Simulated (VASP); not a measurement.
Cr:

```
Cr
1.0
    -1.44195    1.44195    1.44195
     1.44195   -1.44195    1.44195
     1.44195    1.44195   -1.44195
Cr
1
Cartesian
  0.0000 0.0000 0.0000
```

Program: VASP 6.6.1. Alike in all runs: task single point; level PBE; potentials or basis VASP PAW PBE potentials, release 64 (Cr_pv); spin collinear, ferromagnetic start; cell as given; k mesh 13 × 13 × 13; cutoff (eV) 500; smearing fermi-dirac 0.05 eV.

Order these runs on this cell by their pressure, lowest first.
A. fixed moment (μB) 3.6
B. fixed moment (μB) 2.4
C. fixed moment (μB) 0.6
D. fixed moment (μB) 1.2
E. fixed moment (μB) 1.8

C (-6.1 GPa), D (2.5 GPa), E (14.5 GPa), B (29.4 GPa), A (67.5 GPa).

Caveats: the total moment is fixed, so each spin has its own Fermi level and the state may be an excited one; the cell stands under pressure (at least some runs); the cell stands under tension (at least some runs).

Time and hardware: 5 timed runs behind this (PBE single point) took 21 to 40 s of wall time each (median 25 s), on one MPI rank of Intel Xeon (Emerald Rapids) or Intel Xeon 8481C. Launch command: `mpirun -np 1 vasp_std > vasp.out`. The hosts were shared, so the times are rough.
